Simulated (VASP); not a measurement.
Wanted: the native input for a VASP 6.6.1 run.

- Task: single point
- Functional: LDA
- Potentials or basis: VASP PAW LDA potentials, release 64 (Cr_pv)
- Cutoff: 520 eV
- k mesh: 22 × 22 × 22
- Occupations: fermi-dirac, width 0.1 eV
- Spin: no spin polarisation
- Dipole correction: no
- Further INCAR settings: ALGO = Normal; EDIFF = 1e-07; NBANDS = 12

The structure of Cr lies in POSCAR:

```
Cr
1.0
    2.2822183303      0.0000000000      0.0000000000
    0.0000000000      2.2822183303      0.0000000000
    0.0000000000      0.0000000000      2.2822183303
Cr
1
Direct
    0.0000000000      0.0000000000      0.0000000000
```

The input as run:

INCAR

```
PREC = Accurate
ENCUT = 520
EDIFF = 1E-7
ISMEAR = -1
SIGMA = 0.1
LREAL = False
LASPH = True
NELM = 60
ALGO = Normal
ISIF = 2
LWAVE = False
LCHARG = False
GGA = CA
NBANDS = 12
```

KPOINTS

```
regular mesh
0
Gamma
  22 22 22
```

Potentials or basis: VASP PAW LDA potentials, release 64 (Cr_pv).

Launch:

```sh
$ cat potpaw_LDA.64/Cr_pv/POTCAR > POTCAR
$ mpirun -np 1 vasp_std > vasp.out
```

Results of the run:

```
Pressure               : 0.7 GPa
Band gap on the k mesh : zero (band 6 reaches 11.59 eV, above the bottom of band 7 at 9.68 eV)
```

Caveat: the run has no spin polarisation.

Run time: 49 s on 1 thread of Intel Xeon 8259CL, with other jobs on the host, peak memory 0.16 GiB.
